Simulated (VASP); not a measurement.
MgO: single point with PBE

System: MgO, a slab with vacuum.

```
CELL_PARAMETERS angstrom
6.01585 0.00000 0.00000
0.00000 6.01585 0.00000
0.00000 0.00000 22.27909
ATOMIC_POSITIONS crystal
Mg 0.25000 0.25000 0.17954
Mg 0.25000 0.75000 0.17954
Mg 0.75000 0.25000 0.17954
Mg 0.75000 0.75000 0.17954
Mg 0.00000 0.00000 0.27524
Mg 0.00000 0.50000 0.27524
Mg 0.50000 0.00000 0.27524
Mg 0.50000 0.50000 0.27524
Mg 0.25000 0.25000 0.36942
Mg 0.25000 0.75000 0.36942
Mg 0.75000 0.25000 0.36942
Mg 0.75000 0.75000 0.36942
O 0.00000 0.00000 0.17954
O 0.00000 0.50000 0.17954
O 0.50000 0.00000 0.17954
O 0.50000 0.50000 0.17954
O 0.25000 0.25000 0.27480
O 0.25000 0.75000 0.27480
O 0.75000 0.25000 0.27480
O 0.75000 0.75000 0.27480
O 0.00000 0.00000 0.37161
O 0.00000 0.50000 0.37161
O 0.50000 0.00000 0.37161
O 0.50000 0.50000 0.37161
```

* Program: VASP 6.6.1
* Task: single point
* Functional: PBE
* Potentials or basis: VASP PAW PBE potentials, release 64 (Mg, O)
* Cutoff: 520 eV
* k mesh: 5 × 5 × 1
* Occupations: gaussian, width 0.05 eV
* Spin: no spin polarisation
* Dipole correction: yes
* Further INCAR settings: LREAL = Auto; ALGO = Normal; EDIFF = 1e-06; NBANDS = 66

The largest force is 0.450 eV/Å. The band gap on the k mesh is 3.23 eV.

Forces in eV/Å, atoms in the order of the input:
```
Mg   0.000  0.000  0.450
Mg   0.000  0.000  0.450
Mg   0.000  0.000  0.450
Mg   0.000  0.000  0.450
Mg   0.000  0.000 -0.021
Mg   0.000  0.000 -0.021
Mg   0.000  0.000 -0.021
Mg   0.000  0.000 -0.021
Mg   0.000  0.000 -0.038
Mg   0.000  0.000 -0.038
Mg   0.000  0.000 -0.038
Mg   0.000  0.000 -0.038
O    0.000  0.000 -0.429
O    0.000  0.000 -0.429
O    0.000  0.000 -0.429
O    0.000  0.000 -0.429
O    0.000  0.000  0.029
O    0.000  0.000  0.029
O    0.000  0.000  0.029
O    0.000  0.000  0.029
O    0.000  0.000  0.009
O    0.000  0.000  0.009
O    0.000  0.000  0.009
O    0.000  0.000  0.009
```

Levels at points of the mesh, in eV from the valence-band top:
```csv
k point,band 45,band 46,band 47,band 48,band 49,band 50,band 51,band 52
"(0.00, 0.00, 0.00)",-0.20,-0.20,0.00,0.00,3.23,3.88,5.01,5.67
```

It took 14 min on 1 thread of Intel(R) Xeon(R) Platinum 8375C CPU @ 2.90GHz (Ice Lake) (shared host), peak memory 0.82 GiB.
